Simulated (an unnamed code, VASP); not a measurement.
**C in VASP and in the unnamed code**

```
C
1.0
     0.00000    1.78340    1.78340
     1.78340    0.00000    1.78340
     1.78340    1.78340    0.00000
C
2
Direct
  0.50000 0.50000 0.50000
  0.75000 0.75000 0.75000
```

Alike in both runs: task relaxation of cell and atoms; functional RPBE; k mesh 12 × 12 × 12; occupations gaussian, width 0.02 eV; no spin polarisation.

|  | VASP | unnamed code |
| --- | --- | --- |
| version | VASP 6.6.1 | unnamed code |
| potentials or method | VASP PAW PBE potentials, release 64 (C) | scalar-relativistic, plane waves, PAW |
| plane-wave cutoff (eV) | 600 | 420 |
| valence electrons in the cell | 8 | 8 |

```csv
,VASP,unnamed code,unnamed code less VASP
"gap on the k mesh at the Fermi level, each at its own relaxed structure (eV)",4.11,4.12,+0.009
relaxed volume (Å³/atom),5.77,5.78,+0.003
relaxed length of the cell vector where the two differ most in proportion (Å),2.537,2.538,+0.0004
```

VASP's potentials were made for PBE, not for RPBE.

Run times:

- unnamed code: 3.4 s of wall time on 2 threads of an AMD EPYC 7R43 (Zen 3), started by `dft run input.yaml --threads 2 --pin off --max-ram 6144MiB --backend cpu --events-out ev --progress --plain --runs-dir out`.

Each time is that of a single run on a host shared with other jobs, which can slow it. The unnamed code's time covers its whole relaxation, of 7 steps. The unnamed code was a development build. These times show the scale of the cost.
